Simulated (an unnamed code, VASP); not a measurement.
# PtS2 in VASP and in the unnamed code

```
Pt S
1.0
     3.43186    0.00000    0.00000
    -1.71593    2.97208    0.00000
     0.00000    0.00000   29.68496
Pt S
1 2
Direct
  0.00000 0.00000 0.30318
  0.33333 0.66667 0.34694
  0.66667 0.33333 0.25943
```

Change from the starting cell: hydrostatic strain -3.0%.

Alike in both runs: task single point; functional PBE; k mesh 12 × 12 × 1; occupations fermi-dirac, width 0.02 eV; no spin polarisation.

|  | VASP | unnamed code |
| --- | --- | --- |
| version | VASP 6.6.1 | unnamed code |
| potentials or method | VASP PAW PBE potentials, release 64 (Pt, S) | plane waves, PAW |
| plane-wave cutoff (eV) | 520 | 420 |
| valence electrons in the cell | 22 | 30 |

The unnamed code gave:

| Property | Result |
| --- | --- |
| gap on the k mesh at the Fermi level (eV) | 1.80 |
| rms of the force components (eV/Å) | 0.082 |

Problem. Which values does VASP return?

Solution. gap on the k mesh at the Fermi level (eV): 1.80; rms of the force components (eV/Å): 0.061.

Atom by atom the forces differ by 0.021 eV/Å (rms over components). VASP's potentials hold 22 valence electrons a cell and the unnamed code's 30, so a difference there can come from the potentials and not from the codes. The unnamed code's warnings: xc potential rough in thin density.

Neither program's run includes spin-orbit coupling.

How long it took:

- unnamed code: 3.5 s of wall time on 2 threads of an AMD EPYC 7R13 (Zen 3), started by `dft run input.yaml --threads 2 --pin off --max-ram 20275MiB --backend cpu --events-out ev --progress --plain --runs-dir out`.

Each run was timed once on a shared host, so it is rough. A time includes anything else that the run computed. The unnamed code was a development build.
